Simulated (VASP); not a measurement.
CoNi3W8: single point with PBE

CoNi3W8:

```
CELL_PARAMETERS angstrom
6.89305 0.66925 0.06363
0.67357 6.75587 0.49566
0.06703 0.49717 7.61073
ATOMIC_POSITIONS crystal
W 0.99388 0.02294 0.39569
W 0.74367 0.75457 0.44387
W 0.72429 0.81662 0.09104
W 0.12898 0.62968 0.51672
W 0.60105 0.15016 0.86396
W 0.34554 0.59053 0.84977
W 0.88256 0.41383 0.26299
W 0.98339 0.52914 0.88617
W 0.51475 0.48140 0.56191
W 0.37699 0.94052 0.28068
W 0.10071 0.69780 0.15398
W 0.88455 0.32704 0.63615
W 0.97637 0.12791 0.02724
W 0.97946 0.91733 0.76233
W 0.24593 0.23014 0.72156
W 0.47561 0.54923 0.21296
Ni 0.33520 0.92023 0.95708
Ni 0.60917 0.09039 0.54278
Ni 0.27562 0.29432 0.38003
Ni 0.28971 0.27633 0.06320
Ni 0.33336 0.89014 0.60802
Ni 0.64309 0.76847 0.76827
Co 0.63453 0.17153 0.21460
Co 0.68118 0.43837 0.96297
```

- Program: VASP 6.6.1
- Task: single point
- Functional: PBE
- Potentials or basis: VASP PAW PBE potentials, release 64 (W_sv, Ni, Co)
- Cutoff: 520 eV
- k mesh: 3 × 3 × 4
- Occupations: gaussian, width 0.1 eV
- Spin: no spin polarisation
- Dipole correction: no
- Further INCAR settings: LREAL = Auto; ALGO = Fast; EDIFF = 1e-07; NBANDS = 169

- Pressure: 0.5 GPa
- Largest force: 0.396 eV/Å
- Band gap on the k mesh: zero (bands 151 and 152 overlap by 0.08 eV)

Forces on the atoms (eV/Å):
```
W    0.087  0.060  0.190
W   -0.131 -0.061  0.213
W   -0.096 -0.297 -0.243
W    0.003  0.039 -0.031
W    0.015 -0.132  0.067
W   -0.011 -0.039  0.088
W    0.082  0.117 -0.054
W    0.144 -0.106 -0.029
W   -0.056  0.238 -0.251
W   -0.015 -0.086 -0.095
W    0.083  0.156  0.019
W   -0.158 -0.077 -0.087
W    0.022 -0.072 -0.022
W    0.044  0.010  0.120
W   -0.006 -0.001 -0.034
W   -0.051 -0.039  0.054
Ni   0.071  0.064 -0.120
Ni   0.164  0.068  0.049
Ni  -0.144 -0.093  0.039
Ni   0.053  0.057  0.073
Ni   0.000  0.137 -0.016
Ni  -0.028 -0.044  0.065
Co   0.086 -0.067 -0.130
Co  -0.158  0.171  0.136
```

Stress tensor (GPa, compression positive):
```
0.64 0.18 0.35
0.18 0.63 0.11
0.35 0.11 0.22
```

Levels at points of the mesh, in eV from the Fermi level:
```csv
k point,band 147,band 148,band 149,band 150,band 151,band 152,band 153,band 154,band 155,band 156
"(0.00, 0.00, 0.00)",-0.37,-0.26,-0.20,-0.13,0.02,0.05,0.11,0.16,0.31,0.44
"(0.00, 0.00, 0.50)",-0.41,-0.27,-0.26,-0.10,-0.04,0.07,0.17,0.34,0.46,0.49
```

It took 83 min on 1 thread of Oxide Virtual Turin-like Processor, on a shared host, peak memory 0.85 GiB.

Caveat: spin-orbit coupling is left out, which moves the levels of the heavy elements; the run has no spin polarisation. Spin polarisation is off, so any magnetic state and its effect on volume and gap are missing.
